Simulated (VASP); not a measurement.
# HfB2 (P6/mmm) in VASP: a series of runs

HfB2 is run at these levels: LDA+U, PBE; tasks: single point, relaxation of cell and atoms.

Everything below comes from runs of VASP 6.6.1. Logs are shortened: lines on timing, memory, paths and dates and some standing lists are left out, and cuts for length are marked.

## Step 1: The cell of the first run

The structure is hexagonal, space group P6/mmm (No. 191). The conventional cell has a = 3.111 Å, b = 3.111 Å, c = 3.515 Å, α = 90.00°, β = 90.00°, γ = 120.00°. Within 3.3 Å of Hf (site symmetry 6/mmm) lie 12 B at 2.51 Å and 6 Hf at 3.11 Å. B (site symmetry -6m2) has 3 B at 1.80 Å within 2.4 Å.

## Step 2: Single point, LDA+U

Input file INCAR:

```
SYSTEM = HfB2
PREC = Accurate ; ENCUT = 520
EDIFF = 1E-7 ; ISMEAR = 1
SIGMA = 0.1 ; LREAL = .FALSE.
LASPH = .TRUE. ; NELM = 150
ALGO = Normal ; ISIF = 2
LWAVE = .FALSE. ; LCHARG = .FALSE.
LMAXMIX = 4 ; LDAU = .TRUE.
LDAUTYPE = 2 ; LDAUL = 2 -1
LDAUU = 7 0 ; LDAUJ = 0 0
LDAUPRINT = 1 ; NBANDS = 15
```

Input file KPOINTS:

```
Automatic mesh
0
G
  10 10 8
  0 0 0
```

Input file POSCAR:

```
HfB2
1.0
    3.1113446224      0.0000000000      0.0000000000
   -1.5556723112      2.6945034829      0.0000000000
    0.0000000000      0.0000000000      3.5149350356
Hf B
1 2
Direct
    0.0000000000      0.0000000000      0.0000000000
    0.6666666667      0.3333333333      0.5000000000
    0.3333333333      0.6666666667      0.5000000000
```

Potentials or basis: VASP PAW LDA potentials, release 64 (Hf_pv, B).

On the command line:

```bash
cat potpaw_LDA.64/Hf_pv/POTCAR potpaw_LDA.64/B/POTCAR > POTCAR
mpirun -np 1 vasp_std > vasp.out
```

OUTCAR:

```text
SYSTEM = HfB2
   PREC = Accurate
   ENCUT = 520
   EDIFF = 1E-7
   ISMEAR = 1
   LREAL = .FALSE.
   LASPH = .TRUE.
   NELM = 150
   ISIF = 2

 ion  position               nearest neighbor table
   1  0.000  0.000  0.000-   2 2.51   3 2.51   2 2.51   3 2.51   3 2.51   3 2.51   2 2.51   2 2.51
                             2 2.51   2 2.51   3 2.51   3 2.51
   2  0.667  0.333  0.500-   3 1.80   3 1.80   3 1.80   1 2.51   1 2.51   1 2.51   1 2.51   1 2.51
                             1 2.51
   3  0.333  0.667  0.500-   2 1.80   2 1.80   2 1.80   1 2.51   1 2.51   1 2.51   1 2.51   1 2.51
                             1 2.51

  LATTYP: Found a hexagonal cell.
 ALAT       =     3.1113446224
 C/A-ratio  =     1.1297157539

  Lattice vectors:

 A1 = (   3.1113446224,   0.0000000000,   0.0000000000)
 A2 = (  -1.5556723112,   2.6945034829,   0.0000000000)
 A3 = (   0.0000000000,   0.0000000000,   3.5149350356)

Analysis of symmetry for initial positions (statically):
=====================================================================
 Subroutine PRICEL returns:
 Original cell was already a primitive cell.

 Routine SETGRP: Setting up the symmetry group for a
 hexagonal supercell.

 Subroutine GETGRP returns: Found 24 space group operations
 (whereof 24 operations were pure point group operations)
 out of a pool of 24 trial point group operations.

The static configuration has the point symmetry D_6h.

Analysis of symmetry for dynamics (positions and initial velocities):
=====================================================================
 Subroutine PRICEL returns:
 Original cell was already a primitive cell.

 Routine SETGRP: Setting up the symmetry group for a
 hexagonal supercell.

 Subroutine GETGRP returns: Found 24 space group operations
 (whereof 24 operations were pure point group operations)
 out of a pool of 24 trial point group operations.

The dynamic configuration has the point symmetry D_6h.

 Subroutine INISYM returns: Found 24 space group operations
 (whereof 24 operations are pure point group operations),
 and found     1 'primitive' translations

----------------------------------------------------------------------------------------

                                     Primitive cell

  volume of cell :      29.4676

  direct lattice vectors                    reciprocal lattice vectors
     3.111344622  0.000000000  0.000000000     0.321404448  0.185562944  0.000000000
    -1.555672311  2.694503483  0.000000000     0.000000000  0.371125889  0.000000000
     0.000000000  0.000000000  3.514935036     0.000000000  0.000000000  0.284500279

  length of vectors
     3.111344622  3.111344622  3.514935036     0.371125889  0.371125889  0.284500279

  position of ions in fractional coordinates (direct lattice)
     0.000000000  0.000000000  0.000000000
     0.666666667  0.333333333  0.500000000
     0.333333333  0.666666667  0.500000000

  ion indices of the primitive-cell ions
   primitive index   ion index
                 1           1
                 2           2
                 3           3

----------------------------------------------------------------------------------------

 KPOINTS: Automatic mesh

Automatic generation of k-mesh.
 Grid dimensions read from file:
 generate k-points for:   10   10    8

 Generating k-lattice:

  Cartesian coordinates                     Fractional coordinates (reciprocal lattice)
     0.032140445  0.018556294  0.000000000     0.100000000 -0.000000000  0.000000000
     0.000000000  0.037112589  0.000000000     0.000000000  0.100000000  0.000000000
     0.000000000  0.000000000  0.035562535     0.000000000  0.000000000  0.125000000

  Length of vectors
     0.037112589  0.037112589  0.035562535

  Shift w.r.t. Gamma in fractional coordinates (k-lattice)
     0.000000000  0.000000000  0.000000000

 Subroutine IBZKPT returns following result:
 ===========================================

 Found     70 irreducible k-points:

[... 53 lines left out ...]
   POTIM  = 0.5000    time-step for ionic-motion
   TEBEG  =    0.0;   TEEND  =   0.0 temperature during run
   PSTRESS=    0.0 pullay stress
   NELECT =      16.0000    total number of electrons
   NUPDOWN=      -1.0000    fix difference up-down
   EMIN   =  10.00;   EMAX   =-10.00  energy-range for DOS
   EFERMI =   0.00;   METHOD = LEGACY
   ISMEAR =     1;   SIGMA  =   0.10  broadening in eV -4-tet -1-fermi 0-gaus
   EFERMI_NEDOS =   21; number of points for ismear=-14 and -15
   IALGO  =     38    algorithm
   IMIX   =      4    mixing-type and parameters
     AMIX     =   0.40;   BMIX     =  1.00
     AMIX_MAG =   1.60;   BMIX_MAG =  1.00
  volume/ion in A,a.u.               =       9.82        66.29
  Fermi-wavevector in a.u.,A,eV,Ry     =   1.335570  2.523862 24.269367  1.783748
  Thomas-Fermi vector in A             =   2.464264
   LORBIT       =      0    0 simple, 1 ext, 2 COOP (PROOUT), +10 PAW based schemes
 LDA+U is selected, type is set to LDAUTYPE =  2
   angular momentum for each species LDAUL =     2   -1
   U (eV)           for each species LDAUU =   7.0  0.0
   J (eV)           for each species LDAUJ =   0.0  0.0
   GGA     = CA    functional components
   LHFCALC =     F    Hartree Fock is set to
   AEXX    =    0.0000 exact exchange contribution
   IVDW    =     0    specifies the selected vdW correction
   LEPSILON=     F    determine dielectric tensor
   LRPA    =     F    only Hartree local field effects (RPA)
 non-spin polarized calculation
 Methfessel and Paxton  Order N= 1 SIGMA  =   0.10
  energy-cutoff  :      520.00
  volume of cell :       29.47
 maximum number of plane-waves:       806
 NGX is ok and might be reduce to    24

atom =   1  type =  1  l = 2

 onsite density matrix

spin component  1

  0.1779 -0.0000  0.0000  0.0000 -0.0000
 -0.0000  0.1637  0.0000  0.0000 -0.0000
  0.0000  0.0000  0.1474  0.0000 -0.0000
  0.0000  0.0000  0.0000  0.1637  0.0000
 -0.0000 -0.0000 -0.0000  0.0000  0.1779

spin component  2

  0.1779 -0.0000  0.0000  0.0000 -0.0000
 -0.0000  0.1637  0.0000  0.0000 -0.0000
  0.0000  0.0000  0.1474  0.0000 -0.0000
  0.0000  0.0000  0.0000  0.1637  0.0000
 -0.0000 -0.0000 -0.0000  0.0000  0.1779

 occupancies and eigenvectors

  o =  0.1474  v =  0.0000  0.0000 -1.0000  0.0000 -0.0000  0.0000  0.0000  0.0000  0.0000  0.0000      0.0000  0.0000  0.0000  0.0000  0.0000  0.0000  0.0000  0.0000  0.0000  0.0000
  o =  0.1474  v =  0.0000  0.0000  0.0000  0.0000  0.0000  0.0000  0.0000 -1.0000  0.0000 -0.0000      0.0000  0.0000  0.0000  0.0000  0.0000  0.0000  0.0000  0.0000  0.0000  0.0000
  o =  0.1637  v =  0.0000 -1.0000 -0.0000  0.0000 -0.0000  0.0000  0.0000  0.0000  0.0000  0.0000      0.0000  0.0000  0.0000  0.0000  0.0000  0.0000  0.0000  0.0000  0.0000  0.0000
  o =  0.1637  v =  0.0000  0.0000  0.0000  0.0000  0.0000  0.0000 -1.0000 -0.0000  0.0000 -0.0000      0.0000  0.0000  0.0000  0.0000  0.0000  0.0000  0.0000  0.0000  0.0000  0.0000
  o =  0.1637  v =  0.0000  0.0000  0.0000  0.0000  0.0000  0.0000  0.0000 -0.0000  1.0000  0.0000      0.0000  0.0000  0.0000  0.0000  0.0000  0.0000  0.0000  0.0000  0.0000  0.0000
  o =  0.1637  v =  0.0000  0.0000 -0.0000  1.0000  0.0000  0.0000  0.0000  0.0000  0.0000  0.0000      0.0000  0.0000  0.0000  0.0000  0.0000  0.0000  0.0000  0.0000  0.0000  0.0000
  o =  0.1779  v =  1.0000  0.0000  0.0000  0.0000  0.0000  0.0000  0.0000  0.0000  0.0000  0.0000      0.0000  0.0000  0.0000  0.0000  0.0000  0.0000  0.0000  0.0000  0.0000  0.0000
  o =  0.1779  v =  0.0000  0.0000  0.0000  0.0000  0.0000  1.0000  0.0000  0.0000  0.0000  0.0000      0.0000  0.0000  0.0000  0.0000  0.0000  0.0000  0.0000  0.0000  0.0000  0.0000
  o =  0.1779  v =  0.0000  0.0000  0.0000  0.0000  0.0000  0.0000 -0.0000 -0.0000 -0.0000  1.0000      0.0000  0.0000  0.0000  0.0000  0.0000  0.0000  0.0000  0.0000  0.0000  0.0000
  o =  0.1779  v =  0.0000 -0.0000 -0.0000 -0.0000  1.0000  0.0000  0.0000  0.0000  0.0000  0.0000      0.0000  0.0000  0.0000  0.0000  0.0000  0.0000  0.0000  0.0000  0.0000  0.0000

 number of electron      15.9999998 magnetization

 Free energy of the ion-electron system (eV)
  ---------------------------------------------------
  ext. energy  EPLUGINS =         0.00000000
  ---------------------------------------------------
  free energy    TOTEN  =       -23.77746607 eV

  energy without entropy =      -23.77703230  energy(sigma->0) =      -23.77732148

 E-fermi :   8.5805     XC(G=0): -12.7692

 val. band max:        8.5549440072   @ k =   0.2000   0.2000   0.1250
 cond. band min:       8.7259772441   @ k =   0.0000   0.0000   0.2500
 fundamental gap:      0.1710332368
 Fermi energy:         8.5804762365

 k-point     1 :       0.0000    0.0000    0.0000
  band No.  band energies     occupation
      1     -23.5044      2.00000
      2     -22.9798      2.00000
      3     -22.9798      2.00000
      4      -5.6412      2.00000
      5       5.0910      2.00000
      6       5.5653      2.00000
      7       5.7413      2.00000
      8       5.7413      2.00000
      9      13.2534      0.00000
     10      13.2534      0.00000
     11      13.3446      0.00000
     12      13.3446      0.00000
     13      13.3511      0.00000
     14      13.3511      0.00000
[... 401 lines left out ...]
      2     -23.3961      2.00000
      3     -23.2070      2.00000
      4      -1.7084      2.00000
      5      -0.2652      2.00000
      6       3.7152      2.00000
      7       4.6415      2.00000
      8       6.4304      2.00000
      9       9.5676     -0.00000
     10      12.7418      0.00000
     11      13.0196      0.00000
     12      15.3942      0.00000
     13      15.8723      0.00000
     14      16.9458      0.00000
     15      19.0452      0.00000

 [... further k-points ...]

------------------------ aborting loop because EDIFF is reached ----------------------------------------

  FORCE on cell =-STRESS in cart. coord.  units (eV):
  Direction    XX          YY          ZZ          XY          YZ          ZX
  --------------------------------------------------------------------------------------
  -------------------------------------------------------------------------------------
  Total        2.5538713      2.5538713      2.4724169      0.0000000      0.0000000     -0.0000000
  in kB      138.8562438    138.8562438    134.4274995      0.0000000      0.0000000     -0.0000000
  external PRESSURE =     137.3799957 kB  Pullay stress =       0.0000000 kB

 VOLUME and BASIS-vectors are now :
 -----------------------------------------------------------------------------
  energy-cutoff  :      520.00
  volume of cell :       29.47
      direct lattice vectors                 reciprocal lattice vectors
     3.111344622  0.000000000  0.000000000     0.321404448  0.185562944  0.000000000
    -1.555672311  2.694503483  0.000000000     0.000000000  0.371125889  0.000000000
     0.000000000  0.000000000  3.514935036     0.000000000  0.000000000  0.284500279

 POSITION                                       TOTAL-FORCE (eV/Angst)
 -----------------------------------------------------------------------------------
      0.00000      0.00000      0.00000        -0.000000      0.000000      0.000000
      1.55567      0.89817      1.75747         0.000000     -0.000000     -0.000000
     -0.00000      1.79634      1.75747        -0.000000      0.000000      0.000000
 -----------------------------------------------------------------------------------
    total drift:                               -0.000000      0.000000      0.000000

  FREE ENERGIE OF THE ION-ELECTRON SYSTEM (eV)
  ---------------------------------------------------
  free  energy   TOTEN  =       -23.7774660739 eV

  energy  without entropy=      -23.7770323028  energy(sigma->0) =      -23.77732148
```

Wall time 21 s (1 thread of Intel Xeon Platinum 8259CL at 2.50GHz (Skylake/Cascade Lake), shared host); peak memory 0.15 GiB.

What came out:

```yaml
Free_energy: -23.7775 eV
Pressure: 13.7 GPa
Band_gap_on_the_k_mesh: zero (bands 8 and 9 overlap by 1.20 eV)
```

Levels at points of the mesh, in eV from the Fermi level:
```tsv
k point	band 6	band 7	band 8	band 9	band 10	band 11
(0.00, 0.00, 0.00)	-3.02	-2.84	-2.84	4.67	4.67	4.76
(0.50, 0.00, 0.00)	-4.19	-3.80	-2.61	1.52	3.32	5.45
(0.00, 0.00, 0.50)	-1.48	-1.48	0.80	0.80	1.45	1.45
(0.50, 0.00, 0.50)	-4.98	-4.87	-3.28	3.69	4.34	7.05
```

Eigenvalues of the final occupation matrices:
```tsv
site	spin	trace	eigenvalues
site 1 d	1	0.83	0.15 0.16 0.16 0.18 0.18
site 1 d	2	0.83	0.15 0.16 0.16 0.18 0.18
```

Caveat: the cell stands under pressure; spin-orbit coupling is left out, which moves the levels of the heavy elements; U without spin polarisation on a metal has little footing; the U is typed as a test and isn't derived for this compound.

(Part 1 of 3 ends here.)

The gap in the log of VASP goes by the Fermi energy; the results here count the filled bands.